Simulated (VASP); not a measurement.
# LaNb2 (C15 type) (Fd-3m) in VASP: further runs

The runs below take LaNb2 (C15 type) through relaxation of cell and atoms, with PBEsol.

All numbers are computed with VASP 6.6.1; they aren't measurements. Logs are shortened: lines on timing, memory, paths and dates and some standing lists are left out, and cuts for length are marked.

## (1) The cell of the first run

The structure is cubic, space group Fd-3m (No. 227). Conventional cell: a = 8.180 Å, b = 8.180 Å, c = 8.180 Å, α = 90.00°, β = 90.00°, γ = 90.00°. La (site symmetry -43m) has 12 Nb at 3.39 Å and 4 La at 3.54 Å within 4.5 Å. Nb (site symmetry -3m) has 6 Nb at 2.89 Å and 6 La at 3.39 Å within 3.8 Å.

## (2) Relaxation of cell and atoms, PBEsol

INCAR reads:

```
SYSTEM = LaNb2
PREC     = Accurate       ! precision mode
ENCUT    = 600            ! plane-wave cutoff, eV
EDIFF    = 1E-6           ! SCF threshold, eV
ISMEAR   = -1             ! smearing method
SIGMA    = 0.05           ! smearing width, eV
LREAL    = .False.        ! projectors in reciprocal space
LASPH    = .True.         ! aspherical terms in the spheres
NELM     = 60             ! most SCF steps
ALGO     = Normal         ! electronic algorithm
ISIF     = 3              ! what is computed and relaxed
LWAVE    = .False.        ! write WAVECAR
LCHARG   = .False.        ! write CHGCAR
GGA      = PS             ! functional
IBRION   = 2              ! ionic algorithm
NSW      = 70             ! ionic steps
EDIFFG   = -0.005         ! ionic threshold
```

KPOINTS reads:

```
regular mesh
0
Gamma
  7 7 7
  0 0 0
```

POSCAR reads:

```
LaNb2
1.0
    0.0000000000      4.0901915051      4.0901915051
    4.0901915051      0.0000000000      4.0901915051
    4.0901915051      4.0901915051      0.0000000000
La Nb
2 4
Direct
    0.1250000000      0.1250000000      0.1250000000
   -0.1250000000     -0.1250000000     -0.1250000000
    0.5000000000      0.5000000000      0.5000000000
    0.5000000000      0.5000000000      0.0000000000
    0.5000000000      0.0000000000      0.5000000000
    0.0000000000      0.5000000000      0.5000000000
```

Potentials or basis: VASP PAW PBE potentials, release 64 (La, Nb_sv).

Run with:

```bash
$ cat potpaw_PBE.64/La/POTCAR potpaw_PBE.64/Nb_sv/POTCAR > POTCAR
$ mpirun -np 1 vasp_std > vasp.out
```

OUTCAR:

```text
SYSTEM = LaNb2
   PREC = Accurate
   ENCUT = 600
   EDIFF = 1E-6
   ISMEAR = -1
   LREAL = .False.
   LASPH = .True.
   NELM = 60
   ISIF = 3
   GGA = PS
   IBRION = 2
   NSW = 70
   EDIFFG = -0.005

 ion  position               nearest neighbor table
   1  0.125  0.125  0.125-   2 3.54   2 3.54   2 3.54   2 3.54
   2  0.875  0.875  0.875-   1 3.54   1 3.54   1 3.54   1 3.54
   3  0.500  0.500  0.500-   4 2.89   5 2.89   6 2.89   4 2.89   5 2.89   6 2.89
   4  0.500  0.500  0.000-   3 2.89   3 2.89   5 2.89   6 2.89   5 2.89   6 2.89
   5  0.500  0.000  0.500-   3 2.89   4 2.89   3 2.89   4 2.89   6 2.89   6 2.89
   6  0.000  0.500  0.500-   3 2.89   4 2.89   5 2.89   3 2.89   4 2.89   5 2.89

  LATTYP: Found a face centered cubic cell.
 ALAT       =     8.1803830102

  Lattice vectors:

 A1 = (   0.0000000000,   4.0901915051,   4.0901915051)
 A2 = (   4.0901915051,   0.0000000000,   4.0901915051)
 A3 = (   4.0901915051,   4.0901915051,   0.0000000000)

Analysis of symmetry for initial positions (statically):
=====================================================================
 Subroutine PRICEL returns:
 Original cell was already a primitive cell.

 Routine SETGRP: Setting up the symmetry group for a
 face centered cubic supercell.

 Subroutine GETGRP returns: Found 48 space group operations
 (whereof 12 operations were pure point group operations)
 out of a pool of 48 trial point group operations.

The static configuration has the point symmetry D_3d.
 The point group associated with its full space group is O_h .

Analysis of symmetry for dynamics (positions and initial velocities):
=====================================================================
 Subroutine PRICEL returns:
 Original cell was already a primitive cell.

 Routine SETGRP: Setting up the symmetry group for a
 face centered cubic supercell.

 Subroutine GETGRP returns: Found 48 space group operations
 (whereof 12 operations were pure point group operations)
 out of a pool of 48 trial point group operations.

The dynamic configuration has the point symmetry D_3d.
 The point group associated with its full space group is O_h .

 Subroutine INISYM returns: Found 48 space group operations
 (whereof 12 operations are pure point group operations),
 and found     1 'primitive' translations

----------------------------------------------------------------------------------------

                                     Primitive cell

  volume of cell :     136.8551

  direct lattice vectors                    reciprocal lattice vectors
     0.000000000  4.090191505  4.090191505    -0.122243665  0.122243665  0.122243665
     4.090191505  0.000000000  4.090191505     0.122243665 -0.122243665  0.122243665
     4.090191505  4.090191505  0.000000000     0.122243665  0.122243665 -0.122243665

  length of vectors
     5.784404299  5.784404299  5.784404299     0.211732239  0.211732239  0.211732239

  position of ions in fractional coordinates (direct lattice)
     0.125000000  0.125000000  0.125000000
     0.875000000  0.875000000  0.875000000
     0.500000000  0.500000000  0.500000000
     0.500000000  0.500000000  0.000000000
     0.500000000  0.000000000  0.500000000
     0.000000000  0.500000000  0.500000000

  ion indices of the primitive-cell ions
   primitive index   ion index
                 1           1
                 2           2
                 3           3
                 4           4
                 5           5
                 6           6

----------------------------------------------------------------------------------------

 KPOINTS: regular mesh

Automatic generation of k-mesh.
 Grid dimensions read from file:
 generate k-points for:    7    7    7

 Generating k-lattice:

  Cartesian coordinates                     Fractional coordinates (reciprocal lattice)
    -0.017463381  0.017463381  0.017463381     0.142857143  0.000000000  0.000000000
     0.017463381 -0.017463381  0.017463381     0.000000000  0.142857143  0.000000000
     0.017463381  0.017463381 -0.017463381     0.000000000  0.000000000  0.142857143

  Length of vectors
     0.030247463  0.030247463  0.030247463

  Shift w.r.t. Gamma in fractional coordinates (k-lattice)
     0.000000000  0.000000000  0.000000000

 Subroutine IBZKPT returns following result:
 ===========================================

 Found     20 irreducible k-points:

 Following reciprocal coordinates:
            Coordinates               Weight
  0.000000  0.000000  0.000000      1.000000
  0.142857  0.000000  0.000000      8.000000
  0.285714  0.000000  0.000000      8.000000
  0.428571  0.000000  0.000000      8.000000
  0.142857  0.142857  0.000000      6.000000
  0.285714  0.142857  0.000000     24.000000
[... 12 lines left out ...]
 -0.428571  0.428571  0.142857     24.000000
 -0.285714  0.428571  0.142857     24.000000
   k-points           NKPTS =     20   k-points in BZ     NKDIM =     20   number of bands    NBANDS=     44
   number of dos      NEDOS =    301   number of ions     NIONS =      6
   total plane-waves  NPLWV = 110592
   dimension x,y,z NGX =    48 NGY =   48 NGZ =   48
   dimension x,y,z NGXF=    96 NGYF=   96 NGZF=   96
   ions per type =               2   4
   NGX,Y,Z   is equivalent  to a cutoff of  13.80, 13.80, 13.80 a.u.
   NGXF,Y,Z  is equivalent  to a cutoff of  27.59, 27.59, 27.59 a.u.
 SYSTEM =  LaNb2
   PREC   = accura    normal or accurate (medium, high low for compatibility)
   ISTART =      0    job   : 0-new  1-cont  2-samecut
   ICHARG =      2    charge: 1-file 2-atom 10-const
   ISPIN  =      1    spin polarized calculation?
   LNONCOLLINEAR =      F non collinear calculations
   LSORBIT =      F    spin-orbit coupling
   LASPH  =      T    aspherical Exc in radial PAW
   ENCUT  =  600.0 eV  44.10 Ry    6.64 a.u.  11.55 11.55 11.55*2*pi/ulx,y,z
   NELM   =     60;   NELMIN=  2; NELMDL= -5     # of ELM steps
   EDIFF  = 0.1E-05   stopping-criterion for ELM
   LREAL  =      F    real-space projection
   EDIFFG = -.5E-02   stopping-criterion for IOM
   NSW    =     70    number of steps for IOM
   IBRION =      2    ionic relax: 0-MD 1-quasi-New 2-CG
   NFREE  =      1    steps in history (QN), initial steepest desc. (CG)
   ISIF   =      3    stress and relaxation
   ISYM   =      2    0-nonsym 1-usesym 2-fastsym
   POTIM  = 0.5000    time-step for ionic-motion
   TEBEG  =    0.0;   TEEND  =   0.0 temperature during run
   PSTRESS=    0.0 pullay stress
   NELECT =      74.0000    total number of electrons
   NUPDOWN=      -1.0000    fix difference up-down
   EMIN   =  10.00;   EMAX   =-10.00  energy-range for DOS
   EFERMI =   0.00;   METHOD = LEGACY
   ISMEAR =    -1;   SIGMA  =   0.05  broadening in eV -4-tet -1-fermi 0-gaus
   EFERMI_NEDOS =   21; number of points for ismear=-14 and -15
   IALGO  =     38    algorithm
   IMIX   =      4    mixing-type and parameters
     AMIX     =   0.40;   BMIX     =  1.00
     AMIX_MAG =   1.60;   BMIX_MAG =  1.00
  volume/ion in A,a.u.               =      22.81       153.92
  Fermi-wavevector in a.u.,A,eV,Ry     =   1.333721  2.520368 24.202215  1.778813
  Thomas-Fermi vector in A             =   2.462558
   LORBIT       =      0    0 simple, 1 ext, 2 COOP (PROOUT), +10 PAW based schemes
   GGA     = PS    functional components
   LHFCALC =     F    Hartree Fock is set to
   AEXX    =    0.0000 exact exchange contribution
   IVDW    =     0    specifies the selected vdW correction
   LEPSILON=     F    determine dielectric tensor
   LRPA    =     F    only Hartree local field effects (RPA)
 conjugate gradient relaxation of ions
 non-spin polarized calculation
  energy-cutoff  :      600.00
  volume of cell :      136.86
 maximum number of plane-waves:      4597
 NGX is ok and might be reduce to    48

--------------------------------------- Ionic step        1  -------------------------------------------

 number of electron      73.9999996 magnetization

 Free energy of the ion-electron system (eV)
  ---------------------------------------------------
  ext. energy  EPLUGINS =         0.00000000
  ---------------------------------------------------
  free energy    TOTEN  =       -52.71797335 eV

  energy without entropy =      -52.65488371  energy(sigma->0) =      -52.68642853

 E-fermi :   9.9865     XC(G=0): -11.5419

 val. band max:        9.9735426223   @ k =   0.4286   0.2857   0.0000
 cond. band min:      10.0120989824   @ k =  -0.2857   0.2857   0.0000
 fundamental gap:      0.0385563601
 Fermi energy:         9.9864832829

 k-point     1 :       0.0000    0.0000    0.0000
  band No.  band energies     occupation
      1     -44.3829      2.00000
      2     -44.1972      2.00000
      3     -44.1972      2.00000
      4     -44.1972      2.00000
      5     -21.7597      2.00000
      6     -21.5158      2.00000
[... 36 lines left out ...]
     43      12.1760      0.00000
     44      12.2106      0.00000
[... 944 lines left out ...]
 VOLUME and BASIS-vectors are now :
 -----------------------------------------------------------------------------
  energy-cutoff  :      600.00
  volume of cell :      128.40
      direct lattice vectors                 reciprocal lattice vectors
     0.000000000  4.004188571  4.004188571    -0.124869244  0.124869244  0.124869244
     4.004188571  0.000000000  4.004188571     0.124869244 -0.124869244  0.124869244
     4.004188571  4.004188571  0.000000000     0.124869244  0.124869244 -0.124869244

 POSITION                                       TOTAL-FORCE (eV/Angst)
 -----------------------------------------------------------------------------------
      1.00105      1.00105      1.00105         0.000000     -0.000000      0.000000
      7.00733      7.00733      7.00733        -0.000000      0.000000     -0.000000
      4.00419      4.00419      4.00419        -0.000000     -0.000000     -0.000000
      2.00209      2.00209      4.00419        -0.000000     -0.000000     -0.000000
      6.00628      4.00419      6.00628        -0.000000     -0.000000     -0.000000
      4.00419      6.00628      6.00628        -0.000000     -0.000000     -0.000000
 -----------------------------------------------------------------------------------
    total drift:                               -0.000000     -0.000000     -0.000000

  FREE ENERGIE OF THE ION-ELECTRON SYSTEM (eV)
  ---------------------------------------------------
  free  energy   TOTEN  =       -52.7170167818 eV

  energy  without entropy=      -52.6550575726  energy(sigma->0) =      -52.68603718

--------------------------------------- Ionic step        3  -------------------------------------------

 number of electron      74.0000001 magnetization

 Free energy of the ion-electron system (eV)
  ---------------------------------------------------
  ext. energy  EPLUGINS =         0.00000000
  ---------------------------------------------------
  free energy    TOTEN  =       -52.76004794 eV

  energy without entropy =      -52.69781940  energy(sigma->0) =      -52.72893367

 E-fermi :  10.3950     XC(G=0): -11.6965

 val. band max:       10.3833404419   @ k =   0.4286   0.2857   0.0000
 cond. band min:      10.4079075212   @ k =   0.4286   0.2857   0.0000
 fundamental gap:      0.0245670793
 Fermi energy:        10.3949876608

 k-point     1 :       0.0000    0.0000    0.0000
  band No.  band energies     occupation
      1     -43.9502      2.00000
      2     -43.7397      2.00000
      3     -43.7397      2.00000
      4     -43.7397      2.00000
      5     -21.3063      2.00000
      6     -21.0445      2.00000
[... 36 lines left out ...]
     43      12.6289      0.00000
     44      12.6304      0.00000
[... 896 lines left out ...]
  FORCE on cell =-STRESS in cart. coord.  units (eV):
  Direction    XX          YY          ZZ          XY          YZ          ZX
  --------------------------------------------------------------------------------------
  -------------------------------------------------------------------------------------
  Total       -0.0106617     -0.0106617     -0.0106617     -0.0000000     -0.0000000      0.0000000
  in kB       -0.1288488     -0.1288488     -0.1288488     -0.0000000     -0.0000000      0.0000000
  external PRESSURE =      -0.1288488 kB  Pullay stress =       0.0000000 kB

 VOLUME and BASIS-vectors are now :
 -----------------------------------------------------------------------------
  energy-cutoff  :      600.00
  volume of cell :      132.57
      direct lattice vectors                 reciprocal lattice vectors
     0.000000000  4.047086757  4.047086757    -0.123545659  0.123545659  0.123545659
     4.047086757  0.000000000  4.047086757     0.123545659 -0.123545659  0.123545659
     4.047086757  4.047086757  0.000000000     0.123545659  0.123545659 -0.123545659

 POSITION                                       TOTAL-FORCE (eV/Angst)
 -----------------------------------------------------------------------------------
      1.01177      1.01177      1.01177        -0.000000      0.000000      0.000000
      7.08240      7.08240      7.08240        -0.000000     -0.000000      0.000000
      4.04709      4.04709      4.04709         0.000000      0.000000     -0.000000
      2.02354      2.02354      4.04709         0.000000      0.000000     -0.000000
      2.02354      4.04709      2.02354         0.000000      0.000000     -0.000000
      4.04709      2.02354      2.02354         0.000000      0.000000     -0.000000
 -----------------------------------------------------------------------------------
    total drift:                               -0.000000     -0.000000     -0.000000

  FREE ENERGIE OF THE ION-ELECTRON SYSTEM (eV)
  ---------------------------------------------------
  free  energy   TOTEN  =       -52.7600479430 eV

  energy  without entropy=      -52.6978194015  energy(sigma->0) =      -52.72893367

 reached required accuracy - stopping structural energy minimisation
```

It took 7 min on 1 thread of Intel Xeon 6975P-C (Granite Rapids), shared host; peak memory 0.44 GiB.

What came out:

* Free energy: -52.7600 eV
* Relaxed volume: 22.10 Å³/atom
* Relaxed cell: a = 5.723 Å, b = 5.723 Å, c = 5.723 Å, α = 60.00°, β = 60.00°, γ = 60.00°
* Space group after relaxing (to 0.1 Å): Fd-3m (No. 227)
* Energy gained by relaxing: 7.0 meV/atom
* Ionic steps: 3
* Pressure after relaxing: 0.0 GPa
* Band gap on the k mesh: zero (bands 37 and 38 overlap by 1.76 eV)

The path:
```csv
step,energy change (eV),largest force (eV/Å),pressure (GPa),volume (Å³)
1,0.0000,0.0000,-3.06,136.86
2,0.0010,0.0000,3.41,128.40
3,-0.0421,0.0000,-0.01,132.57
```

Final structure:
```xyz
6
Lattice="0.0000 4.0471 4.0471 4.0471 0.0000 4.0471 4.0471 4.0471 0.0000" Properties=species:S:1:pos:R:3 pbc="T T T"
La    1.0118    1.0118    1.0118
La    7.0824    7.0824    7.0824
Nb    4.0471    4.0471    4.0471
Nb    2.0235    2.0235    4.0471
Nb    2.0235    4.0471    2.0235
Nb    4.0471    2.0235    2.0235
```

Caveat: the PAW data sets were made with another functional, which shifts forces and pressure a little; spin-orbit coupling is left out, which moves the levels of the heavy elements.

## (3) Relaxation of cell and atoms, PBEsol

INCAR reads:

```
ALGO = Normal
EDIFF = 1E-6
EDIFFG = -0.005
ENCUT = 600
GGA = PS
IBRION = 2
ISIF = 3
ISMEAR = -1
LASPH = T
LCHARG = F
LREAL = F
LWAVE = F
NELM = 80
NSW = 70
PREC = Accurate
SIGMA = 0.05
```

KPOINTS reads:

```
k-points
0
Gamma
  7 7 7
```

POSCAR is that of step 2.

Potentials or basis: VASP PAW PBE potentials, release 64 (La, Nb_sv).

Run with:

```bash
$ cat potpaw_PBE.64/La/POTCAR potpaw_PBE.64/Nb_sv/POTCAR > POTCAR
$ mpirun -np 1 vasp_std > vasp.out
```

Wall time 6.1 min (1 thread of Intel Xeon 6975P-C (Granite Rapids), shared host); peak memory 0.43 GiB.

Results (log left out):

* Free energy: -52.7600 eV
* Relaxed volume: 22.10 Å³/atom
* Relaxed cell: a = 5.723 Å, b = 5.723 Å, c = 5.723 Å, α = 60.00°, β = 60.00°, γ = 60.00°
* Space group after relaxing (to 0.1 Å): Fd-3m (No. 227)
* Energy gained by relaxing: 7.0 meV/atom
* Ionic steps: 3
* Pressure after relaxing: 0.0 GPa
* Band gap on the k mesh: zero (bands 37 and 38 overlap by 1.76 eV)

Step by step:
```tsv
step	energy change (eV)	largest force (eV/Å)	pressure (GPa)	volume (Å³)
1	0.0000	0.0000	-3.06	136.86
2	0.0010	0.0000	3.41	128.40
3	-0.0421	0.0000	-0.01	132.57
```

Final structure:
```yaml
crystal:
  lattice:
    - [0.00000, 4.04709, 4.04709]
    - [4.04709, 0.00000, 4.04709]
    - [4.04709, 4.04709, 0.00000]
  atoms:
    - { symbol: La, position: [0.12500, 0.12500, 0.12500] }
    - { symbol: La, position: [0.87500, 0.87500, 0.87500] }
    - { symbol: Nb, position: [0.50000, 0.50000, 0.50000] }
    - { symbol: Nb, position: [0.50000, 0.50000, 0.00000] }
    - { symbol: Nb, position: [0.50000, 0.00000, 0.50000] }
    - { symbol: Nb, position: [0.00000, 0.50000, 0.50000] }
```

Levels at points of the mesh, in eV from the Fermi level:
```csv
k point,band 34,band 35,band 36,band 37,band 38,band 39,band 40,band 41
"(0.00, 0.00, 0.00)",-0.96,-0.19,-0.19,1.39,1.39,1.39,1.70,1.70
```

Caveat: the PAW data sets were made with another functional, which shifts forces and pressure a little; spin-orbit coupling is left out, which moves the levels of the heavy elements.

The gap in the log of VASP goes by the Fermi energy; the results here count the filled bands.